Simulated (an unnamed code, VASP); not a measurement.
## PtSe: VASP beside the unnamed code

File INCAR:

```
SYSTEM = PtSe
PREC = Accurate
ENCUT = 600
EDIFF = 1E-6
ISMEAR = -1
SIGMA = 0.05
LREAL = .FALSE.
LASPH = .TRUE.
NELM = 150
ALGO = Normal
ISIF = 3
LWAVE = .FALSE.
LCHARG = .FALSE.
LMAXMIX = 4
LDAU = .TRUE.
LDAUTYPE = 2
LDAUL = 2 -1
LDAUU = 3 0
LDAUJ = 0 0
LDAUPRINT = 1
GGA = PE
IBRION = 2
NSW = 60
EDIFFG = -0.01
```

File KPOINTS:

```
Automatic mesh
0
G
  8 8 8
  0 0 0
```

Contents of POSCAR:

```
PtSe
1.0
    0.0000000000      2.7984111300      2.7984111300
    2.7984111300      0.0000000000      2.7984111300
    2.7984111300      2.7984111300      0.0000000000
Pt Se
1 1
Direct
    0.5000000000      0.5000000000      0.5000000000
    0.0000000000      0.0000000000      0.0000000000
```

input.yaml

```yaml
crystal:
  lattice:
    - [0.0, 2.79841113, 2.79841113]
    - [2.79841113, 0.0, 2.79841113]
    - [2.79841113, 2.79841113, 0.0]
  atoms:
    - { symbol: Pt, position: [0.5, 0.5, 0.5] }
    - { symbol: Se, position: [0.0, 0.0, 0.0] }
hamiltonian:
  xc: pbe
  pseudopotentials: { kind: paw }
  hubbard: { sites: [{ species: Pt, l: d, u_eff: 3.0 }] }
kpoints:
  mp_grid: { grid: [8, 8, 8] }
scf:
  occupations: { method: fermi_dirac, width: 0.05 }
output:
  forces: true
  stress: true
  eigenvalues: true
  write_density: true
  write_potential: true
  elf: true
  volumetric_format: npy
relax:
  f_tol: 0.01
  max_steps: 40
  cell: { stress_tol: 0.05 }
```

Alike in both runs: task relaxation of cell and atoms; functional PBE; k mesh 8 × 8 × 8; occupations fermi-dirac, width 0.05 eV; no spin polarisation; Hubbard terms Pt d U = 3.0 eV.

```csv
,VASP,unnamed code
version,VASP 6.6.1,unnamed code
potentials or method,"VASP PAW PBE potentials, release 64 (Pt, Se)",unnamed-code PAW
plane-wave cutoff (eV),600,420
valence electrons in the cell,16,34
```

```tsv
	VASP	unnamed code	unnamed code less VASP
gap on the k mesh at the Fermi level, each at its own relaxed structure (eV)	none	none	-
relaxed volume (Å³/atom)	18.15	18.53	+0.374
relaxed cell length with the largest relative difference (Å)	3.717	3.742	+0.0254
```

The programs project onto different local orbitals, so the same U acts differently, and such runs can settle in different states. A gap of «none» marks a metal or a gap that the smearing closes. VASP's potentials hold 16 valence electrons a cell and the unnamed code's 34, so a difference there can come from the potentials and not from the codes.

Neither program's run includes spin-orbit coupling. Noted on VASP's run: the volume moved by over 15 %. Noted on the unnamed code's run: the volume moved by over 15 %; the plane-wave basis is chosen anew once the cell has moved, so the energies of steps on either side of that aren't comparable.

Time and hardware:

- unnamed code: 5.7 s of wall time on 2 threads of an Intel Xeon Platinum 8488C (Sapphire Rapids), started by `dft run input.yaml --threads 2 --pin off --max-ram 5632MiB --backend cpu --events-out ev --progress --plain --runs-dir out`.

Each run was timed once on a host shared with other jobs, which can slow it. The unnamed code's time covers its whole relaxation, of 5 steps. The unnamed code was a development build.
